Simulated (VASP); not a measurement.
# Ga3Se (Pm-3m) in VASP: further runs

Ga3Se is run at these levels: PBEsol; tasks: single point.

Everything below comes from runs of VASP 6.6.1. Logs are shortened: lines on timing, memory, paths and dates and some standing lists are left out, and cuts for length are marked.

## (1) The cell of the first run

The structure is cubic, space group Pm-3m (No. 221). The conventional cell has a = 4.432 Å, b = 4.432 Å, c = 4.432 Å, α = 90.00°, β = 90.00°, γ = 90.00°. Ga (site symmetry 4/mmm) has 8 Ga at 3.13 Å and 4 Se at 3.13 Å within 4.1 Å. Within 4.1 Å of Se (site symmetry m-3m) lie 12 Ga at 3.13 Å.

## (2) Single point, PBEsol

Input file INCAR:

```
SYSTEM = Ga3Se
PREC = Accurate
ENCUT = 500
EDIFF = 1E-6
ISMEAR = 0
SIGMA = 0.1
LREAL = .False.
LASPH = .True.
NELM = 120
ALGO = Normal
ISIF = 2
LWAVE = .False.
LCHARG = .False.
GGA = PS
NBANDS = 30
GGA_COMPAT = .False.
```

Input file KPOINTS:

```
regular mesh
0
Gamma
  5 5 5
  0 0 0
```

Input file POSCAR:

```
Ga3Se
1.0
    4.4324650000      0.0000000000      0.0000000000
    0.0000000000      4.4324650000      0.0000000000
    0.0000000000      0.0000000000      4.4324650000
Ga Se
3 1
Direct
    0.0000000000      0.5000000000      0.5000000000
    0.5000000000      0.0000000000      0.5000000000
    0.5000000000      0.5000000000      0.0000000000
    0.0000000000      0.0000000000      0.0000000000
```

Potentials or basis: VASP PAW PBE potentials, release 64 (Ga_d, Se).

The run is started by

```
cat potpaw_PBE.64/Ga_d/POTCAR potpaw_PBE.64/Se/POTCAR > POTCAR
mpirun -np 1 vasp_std > vasp.out
```

OUTCAR:

```text
SYSTEM = Ga3Se
   PREC = Accurate
   ENCUT = 500
   EDIFF = 1E-6
   ISMEAR = 0
   LREAL = .False.
   LASPH = .True.
   NELM = 120
   ISIF = 2
   GGA = PS

 ion  position               nearest neighbor table
   1  0.000  0.500  0.500-
   2  0.500  0.000  0.500-
   3  0.500  0.500  0.000-
   4  0.000  0.000  0.000-

  LATTYP: Found a simple cubic cell.
 ALAT       =     4.4324650000

  Lattice vectors:

 A1 = (   4.4324650000,   0.0000000000,   0.0000000000)
 A2 = (   0.0000000000,   4.4324650000,   0.0000000000)
 A3 = (   0.0000000000,   0.0000000000,   4.4324650000)

Analysis of symmetry for initial positions (statically):
=====================================================================
 Subroutine PRICEL returns:
 Original cell was already a primitive cell.

 Routine SETGRP: Setting up the symmetry group for a
 simple cubic supercell.

 Subroutine GETGRP returns: Found 48 space group operations
 (whereof 48 operations were pure point group operations)
 out of a pool of 48 trial point group operations.

The static configuration has the point symmetry O_h .

Analysis of symmetry for dynamics (positions and initial velocities):
=====================================================================
 Subroutine PRICEL returns:
 Original cell was already a primitive cell.

 Routine SETGRP: Setting up the symmetry group for a
 simple cubic supercell.

 Subroutine GETGRP returns: Found 48 space group operations
 (whereof 48 operations were pure point group operations)
 out of a pool of 48 trial point group operations.

The dynamic configuration has the point symmetry O_h .

 Subroutine INISYM returns: Found 48 space group operations
 (whereof 48 operations are pure point group operations),
 and found     1 'primitive' translations

----------------------------------------------------------------------------------------

                                     Primitive cell

  volume of cell :      87.0835

  direct lattice vectors                    reciprocal lattice vectors
     4.432465000  0.000000000  0.000000000     0.225608098  0.000000000  0.000000000
     0.000000000  4.432465000  0.000000000     0.000000000  0.225608098  0.000000000
     0.000000000  0.000000000  4.432465000     0.000000000  0.000000000  0.225608098

  length of vectors
     4.432465000  4.432465000  4.432465000     0.225608098  0.225608098  0.225608098

  position of ions in fractional coordinates (direct lattice)
     0.000000000  0.500000000  0.500000000
     0.500000000  0.000000000  0.500000000
     0.500000000  0.500000000  0.000000000
     0.000000000  0.000000000  0.000000000

  ion indices of the primitive-cell ions
   primitive index   ion index
                 1           1
                 2           2
                 3           3
                 4           4

----------------------------------------------------------------------------------------

 KPOINTS: regular mesh

Automatic generation of k-mesh.
 Grid dimensions read from file:
 generate k-points for:    5    5    5

 Generating k-lattice:

  Cartesian coordinates                     Fractional coordinates (reciprocal lattice)
     0.045121620  0.000000000  0.000000000     0.200000000  0.000000000  0.000000000
     0.000000000  0.045121620  0.000000000     0.000000000  0.200000000  0.000000000
     0.000000000  0.000000000  0.045121620     0.000000000  0.000000000  0.200000000

  Length of vectors
     0.045121620  0.045121620  0.045121620

  Shift w.r.t. Gamma in fractional coordinates (k-lattice)
     0.000000000  0.000000000  0.000000000

 Subroutine IBZKPT returns following result:
 ===========================================

 Found     10 irreducible k-points:

 Following reciprocal coordinates:
            Coordinates               Weight
  0.000000  0.000000  0.000000      1.000000
  0.200000  0.000000  0.000000      6.000000
  0.400000  0.000000  0.000000      6.000000
  0.200000  0.200000  0.000000     12.000000
  0.400000  0.200000  0.000000     24.000000
  0.400000  0.400000  0.000000     12.000000
  0.200000  0.200000  0.200000      8.000000
  0.400000  0.200000  0.200000     24.000000
  0.400000  0.400000  0.200000     24.000000
  0.400000  0.400000  0.400000      8.000000
   k-points           NKPTS =     10   k-points in BZ     NKDIM =     10   number of bands    NBANDS=     30
   number of dos      NEDOS =    301   number of ions     NIONS =      4
   total plane-waves  NPLWV =  32768
   dimension x,y,z NGX =    32 NGY =   32 NGZ =   32
   dimension x,y,z NGXF=    64 NGYF=   64 NGZF=   64
   ions per type =               3   1
   NGX,Y,Z   is equivalent  to a cutoff of  12.00, 12.00, 12.00 a.u.
   NGXF,Y,Z  is equivalent  to a cutoff of  24.00, 24.00, 24.00 a.u.
 SYSTEM =  Ga3Se
   PREC   = accura    normal or accurate (medium, high low for compatibility)
   ISTART =      0    job   : 0-new  1-cont  2-samecut
   ICHARG =      2    charge: 1-file 2-atom 10-const
   ISPIN  =      1    spin polarized calculation?
   LNONCOLLINEAR =      F non collinear calculations
   LSORBIT =      F    spin-orbit coupling
   LASPH  =      T    aspherical Exc in radial PAW
   ENCUT  =  500.0 eV  36.75 Ry    6.06 a.u.   8.08  8.08  8.08*2*pi/ulx,y,z
   NELM   =    120;   NELMIN=  2; NELMDL= -5     # of ELM steps
   EDIFF  = 0.1E-05   stopping-criterion for ELM
   LREAL  =      F    real-space projection
   EDIFFG = 0.1E-04   stopping-criterion for IOM
   NSW    =      0    number of steps for IOM
   IBRION =     -1    ionic relax: 0-MD 1-quasi-New 2-CG
   NFREE  =      0    steps in history (QN), initial steepest desc. (CG)
   ISIF   =      2    stress and relaxation
   ISYM   =      2    0-nonsym 1-usesym 2-fastsym
   POTIM  = 0.5000    time-step for ionic-motion
   TEBEG  =    0.0;   TEEND  =   0.0 temperature during run
   PSTRESS=    0.0 pullay stress
   NELECT =      45.0000    total number of electrons
   NUPDOWN=      -1.0000    fix difference up-down
   EMIN   =  10.00;   EMAX   =-10.00  energy-range for DOS
   EFERMI =   0.00;   METHOD = LEGACY
   ISMEAR =     0;   SIGMA  =   0.10  broadening in eV -4-tet -1-fermi 0-gaus
   EFERMI_NEDOS =   21; number of points for ismear=-14 and -15
   IALGO  =     38    algorithm
   IMIX   =      4    mixing-type and parameters
     AMIX     =   0.40;   BMIX     =  1.00
     AMIX_MAG =   1.60;   BMIX_MAG =  1.00
  volume/ion in A,a.u.               =      21.77       146.92
  Fermi-wavevector in a.u.,A,eV,Ry     =   1.313713  2.482557 23.481488  1.725841
  Thomas-Fermi vector in A             =   2.444016
   LORBIT       =      0    0 simple, 1 ext, 2 COOP (PROOUT), +10 PAW based schemes
   GGA     = PS    functional components
   LHFCALC =     F    Hartree Fock is set to
   AEXX    =    0.0000 exact exchange contribution
   IVDW    =     0    specifies the selected vdW correction
   LEPSILON=     F    determine dielectric tensor
   LRPA    =     F    only Hartree local field effects (RPA)
 non-spin polarized calculation
 Gauss-broadening in eV      SIGMA  =   0.10
  energy-cutoff  :      500.00
  volume of cell :       87.08
 maximum number of plane-waves:      2233
   NGX = 17   NGY = 17   NGZ = 17

 number of electron      44.9999958 magnetization

 Free energy of the ion-electron system (eV)
  ---------------------------------------------------
  ext. energy  EPLUGINS =         0.00000000
  ---------------------------------------------------
  free energy    TOTEN  =       -13.86893365 eV

  energy without entropy =      -13.84749390  energy(sigma->0) =      -13.85821377

 E-fermi :   4.4853     XC(G=0): -10.4056

 val. band max:        4.4508563534   @ k =   0.4000   0.0000   0.0000
 cond. band min:       4.5005608600   @ k =   0.2000   0.2000   0.0000
 fundamental gap:      0.0497045067
 Fermi energy:         4.4853400440

 k-point     1 :       0.0000    0.0000    0.0000
  band No.  band energies     occupation
      1     -10.4722      2.00000
      2     -10.4515      2.00000
      3     -10.4515      2.00000
      4     -10.4515      2.00000
      5     -10.4050      2.00000
      6     -10.4050      2.00000
[... 22 lines left out ...]
     29      10.4696      0.00000
     30      11.5273      0.00000

 k-point     2 :       0.2000    0.0000    0.0000
  band No.  band energies     occupation
      1     -10.4478      2.00000
      2     -10.4470      2.00000
      3     -10.4323      2.00000
      4     -10.4323      2.00000
      5     -10.4021      2.00000
      6     -10.3911      2.00000
[... 22 lines left out ...]
     29      11.4397      0.00000
     30      11.8986      0.00000

 k-point     3 :       0.4000    0.0000    0.0000
  band No.  band energies     occupation
      1     -10.4389      2.00000
      2     -10.4047      2.00000
      3     -10.3850      2.00000
      4     -10.3847      2.00000
      5     -10.3847      2.00000
      6     -10.3606      2.00000
[... 22 lines left out ...]
     29      10.0676      0.00000
     30      10.9820      0.00000

 k-point     4 :       0.2000    0.2000    0.0000
  band No.  band energies     occupation
      1     -10.4359      2.00000
      2     -10.4348      2.00000
      3     -10.4207      2.00000
      4     -10.4143      2.00000
      5     -10.3941      2.00000
      6     -10.3800      2.00000
[... 22 lines left out ...]
     29      10.3889      0.00000
     30      11.1093      0.00000

 k-point     5 :       0.4000    0.2000    0.0000
  band No.  band energies     occupation
      1     -10.4220      2.00000
      2     -10.4072      2.00000
      3     -10.3877      2.00000
      4     -10.3818      2.00000
      5     -10.3711      2.00000
      6     -10.3594      2.00000
[... 22 lines left out ...]
     29       9.4734      0.00000
     30       9.5802      0.00000
[... 64 lines left out ...]
     29       9.8194      0.00000
     30      11.9309      0.00000

 k-point     8 :       0.4000    0.2000    0.2000
  band No.  band energies     occupation
      1     -10.4299      2.00000
      2     -10.4103      2.00000
      3     -10.3941      2.00000
      4     -10.3920      2.00000
      5     -10.3601      2.00000
      6     -10.3519      2.00000
[... 22 lines left out ...]
     29       9.6799      0.00000
     30      11.5204      0.00000

 k-point     9 :       0.4000    0.4000    0.2000
  band No.  band energies     occupation
      1     -10.4564      2.00000
      2     -10.3986      2.00000
      3     -10.3936      2.00000
      4     -10.3904      2.00000
      5     -10.3758      2.00000
      6     -10.3486      2.00000
[... 22 lines left out ...]
     29      10.5674      0.00000
     30      11.1118      0.00000

 k-point    10 :       0.4000    0.4000    0.4000
  band No.  band energies     occupation
      1     -10.5077      2.00000
      2     -10.4010      2.00000
      3     -10.3953      2.00000
      4     -10.3953      2.00000
      5     -10.3828      2.00000
      6     -10.3828      2.00000
[... 22 lines left out ...]
     29      12.2564      0.00000
     30      12.7140      0.00000

------------------------ aborting loop because EDIFF is reached ----------------------------------------

  FORCE on cell =-STRESS in cart. coord.  units (eV):
  Direction    XX          YY          ZZ          XY          YZ          ZX
  --------------------------------------------------------------------------------------
  -------------------------------------------------------------------------------------
  Total       -1.7527517     -1.7527517     -1.7527517     -0.0000000     -0.0000000     -0.0000000
  in kB      -32.2474239    -32.2474239    -32.2474239     -0.0000000     -0.0000000     -0.0000000
  external PRESSURE =     -32.2474239 kB  Pullay stress =       0.0000000 kB

 VOLUME and BASIS-vectors are now :
 -----------------------------------------------------------------------------
  energy-cutoff  :      500.00
  volume of cell :       87.08
      direct lattice vectors                 reciprocal lattice vectors
     4.432465000  0.000000000  0.000000000     0.225608098  0.000000000  0.000000000
     0.000000000  4.432465000  0.000000000     0.000000000  0.225608098  0.000000000
     0.000000000  0.000000000  4.432465000     0.000000000  0.000000000  0.225608098

 POSITION                                       TOTAL-FORCE (eV/Angst)
 -----------------------------------------------------------------------------------
      0.00000      2.21623      2.21623         0.000000      0.000000      0.000000
      2.21623      0.00000      2.21623         0.000000      0.000000      0.000000
      2.21623      2.21623      0.00000         0.000000      0.000000      0.000000
      0.00000      0.00000      0.00000         0.000000      0.000000      0.000000
 -----------------------------------------------------------------------------------
    total drift:                                0.000000     -0.000000     -0.000000

  FREE ENERGIE OF THE ION-ELECTRON SYSTEM (eV)
  ---------------------------------------------------
  free  energy   TOTEN  =       -13.8689336505 eV

  energy  without entropy=      -13.8474938982  energy(sigma->0) =      -13.85821377
```

It took 23 s on 1 thread of Intel Xeon 8481C, shared host; peak memory 0.18 GiB.

What came out:

- Free energy: -13.8689 eV
- Pressure: -3.2 GPa
- Band gap on the k mesh: zero (an odd number of electrons rules out a gap without spin polarisation)

Caveat: the cell stands under tension; the PAW data sets were made with another functional, which shifts forces and pressure a little.

## (3) Single point, PBEsol

This run uses another cell than the first one, of 146.92 Å³/atom.

Input file INCAR:

```
SYSTEM = Ga3Se
ALGO = Normal
EDIFF = 1E-6
ENCUT = 500
GGA = PS
GGA_COMPAT = .FALSE.
ISIF = 2
ISMEAR = 0
LASPH = .TRUE.
LCHARG = .FALSE.
LREAL = .FALSE.
LWAVE = .FALSE.
NBANDS = 30
NELM = 120
PREC = Accurate
SIGMA = 0.1
```

Input file KPOINTS:

```
k-points
0
G
  4 4 4
  0 0 0
```

Input file POSCAR:

```
Ga3Se
1.0
    8.3761482453      0.0000000000      0.0000000000
    0.0000000000      8.3761482453      0.0000000000
    0.0000000000      0.0000000000      8.3761482453
Ga Se
3 1
Direct
    0.0000000000      0.5000000000      0.5000000000
    0.5000000000      0.0000000000      0.5000000000
    0.5000000000      0.5000000000      0.0000000000
    0.0000000000      0.0000000000      0.0000000000
```

Potentials or basis: VASP PAW PBE potentials, release 64 (Ga_d, Se).

The run is started by

```
cat potpaw_PBE.64/Ga_d/POTCAR potpaw_PBE.64/Se/POTCAR > POTCAR
mpirun -np 1 vasp_std > vasp.out
```

It took 6.8 min on 1 thread of Intel Xeon (Emerald Rapids), shared host; peak memory 0.62 GiB.

Results (log left out):

| Item | Value |
| --- | --- |
| Free energy | -3.4709 eV |
| Pressure | -0.9 GPa |
| Band gap on the k mesh | zero (an odd number of electrons rules out a gap without spin polarisation) |

Levels at points of the mesh, in eV from the Fermi level:
```tsv
k point	band 20	band 21	band 22	band 23	band 24	band 25	band 26	band 27
(0.00, 0.00, 0.00)	-0.19	-0.19	-0.19	0.18	0.18	0.18	0.61	0.61
(0.50, 0.00, 0.00)	-0.10	-0.10	-0.10	0.17	0.17	0.26	0.32	0.55
(0.50, 0.50, 0.00)	-0.15	-0.15	-0.09	-0.07	0.13	0.34	0.50	0.50
(0.50, 0.50, 0.50)	-0.35	-0.24	-0.24	-0.24	0.36	0.36	0.36	0.74
```

Caveat: the nearest neighbours stand farther apart than a usual bond; the PAW data sets were made with another functional, which shifts forces and pressure a little.

## (4) Single point, PBEsol

Input file INCAR:

```
PREC     = Accurate       # precision mode
ENCUT    = 500            # plane-wave cutoff, eV
EDIFF    = 1E-6           # SCF threshold, eV
ISMEAR   = 0              # smearing method
SIGMA    = 0.4            # smearing width, eV
LREAL    = False          # projectors in reciprocal space
LASPH    = True           # aspherical terms in the spheres
NELM     = 120            # most SCF steps
ALGO     = Normal         # electronic algorithm
ISIF     = 2              # what is computed and relaxed
LWAVE    = False          # write WAVECAR
LCHARG   = True           # write CHGCAR
GGA      = PS             # functional
LELF     = True           # ELF
LVHAR    = True         
NBANDS   = 30             # bands
GGA_COMPAT= False
```

Input file KPOINTS:

```
Automatic mesh
0
Gamma
  5 5 5
```

Input file POSCAR:

```
Ga3Se
1.0
    4.4324650000      0.0000000000      0.0000000000
    0.0000000000      4.4324650000      0.0000000000
    0.0000000000      0.0000000000      4.4324650000
Ga Se
3 1
Direct
    0.0000000000      0.5000000000      0.5000000000
    0.5000000000      0.0000000000      0.5000000000
    0.5000000000      0.5000000000      0.0000000000
    0.0000000000      0.0000000000      0.0000000000
```

The run is started by

```
cat potpaw_PBE.64/Ga_d/POTCAR potpaw_PBE.64/Se/POTCAR > POTCAR
mpirun -np 1 vasp_std > vasp.out
```

Run time: 41 s. Hardware: 1 thread of Intel Xeon 8481C, shared host; peak memory 0.18 GiB.

Results (log left out):

```yaml
Free_energy: -13.9544 eV
Pressure: -3.2 GPa
Band_gap_on_the_k_mesh: zero (an odd number of electrons rules out a gap without spin polarisation)
```

Levels at points of the mesh, in eV from the Fermi level:
```csv
k point,band 18,band 19,band 20,band 21,band 22,band 23,band 24,band 25,band 26,band 27
"(0.00, 0.00, 0.00)",-3.67,-3.67,-3.67,-2.78,-2.78,1.68,1.68,1.68,4.45,4.45
```

Caveat: the cell stands under tension; so wide a smearing shifts energies and pressures; the PAW data sets were made with another functional, which shifts forces and pressure a little.

## (5) The runs side by side

| cell | k mesh | smearing | gap on the mesh (eV) | pressure (GPa) |
| --- | --- | --- | --- | --- |
| a = 4.432 Å, 4 atoms | 5 × 5 × 5 | gaussian 0.1 eV | none | -3.2 |
| a = 8.376 Å, 4 atoms | 4 × 4 × 4 | gaussian 0.1 eV | none | -0.9 |
| a = 4.432 Å, 4 atoms | 5 × 5 × 5 | gaussian 0.4 eV | none | -3.2 |

Alike in all rows: task single point; level PBEsol; potentials or basis VASP PAW PBE potentials, release 64 (Ga_d, Se); no spin polarisation; cutoff (eV) 500.

Caveats: the PAW data sets were made with another functional, which shifts forces and pressure a little; the cell stands under tension (at least some runs); the nearest neighbours stand farther apart than a usual bond (at least some runs); so wide a smearing shifts energies and pressures (at least some runs).

Absolute energies hang on the potentials; compare differences alone.

The gap in the log of VASP goes by the Fermi energy; the results here count the filled bands.